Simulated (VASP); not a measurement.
BN, 4 atoms in the cell. The structure is hexagonal, space group P6_3mc (No. 186). Conventional cell: a = 2.536 Å, b = 2.536 Å, c = 4.199 Å, α = 90.00°, β = 90.00°, γ = 120.00°. B (site symmetry 3m) has 4 N at 1.56 to 1.57 Å within 2.1 Å. N (site symmetry 3m) has 4 B at 1.56 to 1.57 Å within 2.1 Å. 

```yaml
Program: VASP 6.6.1
Task: single point
Functional: PBE
Potentials_or_basis: VASP PAW PBE potentials, release 64 (B, N)
Cutoff: 600 eV
k_mesh: 10 × 10 × 6
Occupations: gaussian, width 0.05 eV
Spin: no spin polarisation
Dipole_correction: no
Further_INCAR_settings: ALGO = Normal; EDIFF = 1e-06; NBANDS = 16
```

Potentials or basis: VASP PAW PBE potentials, release 64 (B, N).

The run is started by

```bash
$ cat potpaw_PBE.64/B/POTCAR potpaw_PBE.64/N/POTCAR > POTCAR
$ mpirun -np 1 vasp_std > vasp.out
```

Hardware: 1 thread of Intel Xeon 8481C, on a shared host.

Q: How long does it take, and how much memory?

A: It took 23 s on 1 thread of Intel Xeon 8481C, on a shared host, peak memory 0.15 GiB. Counts: scf iterations 13, k points 56.
